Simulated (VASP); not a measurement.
**Rb: relaxation of cell and atoms with LDA**

Crystal: Rb.

```
Rb
1.0
     4.85407    0.00000    0.00000
    -1.61802    4.57646    0.00000
    -1.61802   -2.28823    3.96333
Rb
1
Direct
  0.00000 0.00000 0.00000
```

```yaml
Program: VASP 6.6.1
Task: relaxation of cell and atoms
Functional: LDA
Potentials_or_basis: VASP PAW LDA potentials, release 64 (Rb_sv)
Cutoff: 500 eV
k_mesh: 6 × 6 × 6
Occupations: gaussian, width 0.05 eV
Spin: no spin polarisation
Dipole_correction: no
Further_INCAR_settings: ALGO = Normal; EDIFF = 1e-07; IBRION = 2; EDIFFG = -0.01; NSW = 80; ISIF = 3
```

- Relaxed volume: 78.21 Å³/atom
- Relaxed cell: a = 4.666 Å, b = 4.666 Å, c = 4.666 Å, α = 109.47°, β = 109.47°, γ = 109.47°
- Space group after relaxing (to 0.1 Å): Im-3m (No. 229)
- Energy gained by relaxing: 11.4 meV/atom
- Ionic steps: 4
- Pressure after relaxing: 0.0 GPa
- Band gap on the k mesh: zero (an odd number of electrons rules out a gap without spin polarisation)

Step by step:
| step | energy change (eV) | largest force (eV/Å) | pressure (GPa) | volume (Å³) |
| --- | --- | --- | --- | --- |
| 1 | 0.0000 | 0.0000 | -0.34 | 88.04 |
| 2 | -0.0045 | 0.0000 | -0.27 | 85.70 |
| 3 | -0.0110 | 0.0000 | -0.06 | 79.79 |
| 4 | -0.0114 | 0.0000 | 0.00 | 78.21 |

Final structure:
```yaml
crystal:
  lattice:
    - [4.66621, 0.00000, 0.00000]
    - [-1.55540, 4.39935, 0.00000]
    - [-1.55540, -2.19967, 3.80994]
  atoms:
    - { symbol: Rb, position: [0.00000, 0.00000, 0.00000] }
```

Levels at points of the mesh, in eV from the Fermi level:
| k point | band 1 | band 2 | band 3 | band 4 | band 5 | band 6 | band 7 | band 8 |
| --- | --- | --- | --- | --- | --- | --- | --- | --- |
| (0.00, 0.00, 0.00) | -28.74 | -12.82 | -12.82 | -12.82 | -2.21 | 3.69 | 3.69 | 3.69 |
| (0.50, 0.00, 0.00) | -28.73 | -12.99 | -12.88 | -12.82 | 0.14 | 0.94 | 2.52 | 4.45 |
| (0.50, 0.50, 0.50) | -28.73 | -12.94 | -12.94 | -12.94 | 1.14 | 1.14 | 3.64 | 3.64 |

It took 24 s on 1 thread of Intel(R) Xeon(R) Processor (Emerald Rapids), on a shared host, peak memory 0.17 GiB.

LDA usually gives volumes a few per cent too small. Zero-point motion and thermal expansion aren't in these numbers.
